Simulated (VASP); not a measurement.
Set up this calculation in VASP 6.6.1, as the native input.

```
Task                   : single point
Functional             : PBE
Potentials or basis    : VASP PAW PBE potentials, release 64 (K_sv, Li_sv, C)
Cutoff                 : 520 eV
k mesh                 : 4 × 4 × 2
Occupations            : gaussian, width 0.1 eV
Spin                   : collinear spin
Starting moments       : [0.0, 0.0, 0.0, 0.0, 1.0] μB
Dipole correction      : no
Further INCAR settings : ALGO = Normal; EDIFF = 1e-06; NBANDS = 26
```

The structure of K2Li2C lies in POSCAR:

```
K2Li2C
1.0
    4.2184551050      0.0000000000      0.0000000000
    0.0000000000      4.2184551050      0.0000000000
    0.0000000000      0.0000000000      9.9005741784
K Li C
2 2 1
Direct
    0.0000000000      0.0000000000      0.2218820440
    0.0000000000      0.0000000000      0.7781179560
    0.0000000000      0.5000000000      0.5000000000
    0.5000000000      0.0000000000      0.5000000000
    0.0000000000      0.0000000000      0.5000000000
```

The cell was generated, and may not be a known phase.

These files were run (other wordings do the same):

INCAR

```
PREC = Accurate
ENCUT = 520
EDIFF = 1E-6
ISMEAR = 0
SIGMA = 0.1
LREAL = F
LASPH = T
NELM = 150
ALGO = Normal
ISIF = 2
LWAVE = F
LCHARG = T
ISPIN = 2
MAGMOM = 0 0 0 0 1
LORBIT = 11
GGA = PE
LELF = T
LVHAR = T
NBANDS = 26
```

KPOINTS

```
Automatic mesh
0
Gamma
  4 4 2
```

Potentials or basis: VASP PAW PBE potentials, release 64 (K_sv, Li_sv, C).

Run with:

```bash
$ cat potpaw_PBE.64/K_sv/POTCAR potpaw_PBE.64/Li_sv/POTCAR potpaw_PBE.64/C/POTCAR > POTCAR
$ mpirun -np 1 vasp_std > vasp.out
```

Results of the run:

The largest force is 0.036 eV/Å and the net moment is -0.26 μB per cell. The site moments are K +0.00; Li -0.01; C -0.09 μB and the valence electrons inside the program's atomic spheres are K 7.56; Li 2.10; C 2.19.

Caveat: the k points lie up to 0.37 Å⁻¹ apart; a moment this small can come from the mesh or the smearing.

Run time: 2.6 min on 1 thread of Intel(R) Xeon(R) Platinum 8488C (Sapphire Rapids), on a shared host, peak memory 0.37 GiB.
